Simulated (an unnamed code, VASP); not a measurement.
# One calculation of Mg, two programs

```
Mg
1.0
     1.57117    0.90711    7.59581
    -1.57117    0.90711    7.59581
     0.00000   -1.81423    7.59581
Mg
3
Direct
  0.77806 0.77806 0.77806
  0.22194 0.22194 0.22194
  0.00000 0.00000 0.00000
```

Alike in both runs: task single point; functional PBE; k mesh 10 × 10 × 10; occupations fermi-dirac, width 0.05 eV; no spin polarisation.

|  | VASP | unnamed code |
| --- | --- | --- |
| version | VASP 6.6.1 | unnamed code |
| potentials or method | VASP PAW PBE potentials, release 64 (Mg) | unnamed-code PAW |
| plane-wave cutoff (eV) | 520 | 420 |
| valence electrons in the cell | 6 | 30 |

```csv
,VASP,unnamed code,unnamed code less VASP
gap on the k mesh at the Fermi level (eV),none,none,-
pressure (GPa),2.4,2.5,+0.12
"traceless stress, the component that is largest in VASP (GPa)",1.01,1.01,+0.001
rms of the force components (eV/Å),0.010,0.010,+0.0001
```

Atom by atom the forces differ by 0.000 eV/Å (rms over components). A gap of «none» marks a metal or a gap that the smearing closes. VASP's potentials hold 6 valence electrons a cell and the unnamed code's 30, so a difference there can come from the potentials and not from the codes.

Run times:

- unnamed code: 4.3 s of wall time on 2 threads of an Arm Neoverse V1, started by `dft run input.yaml --threads 2 --pin off --max-ram 5120MiB --backend cpu --events-out ev --progress --plain --runs-dir out`.

Each run was timed once on a host shared with other jobs, which can slow it. A run may also have computed things that aren't shown. The unnamed code was a development build.
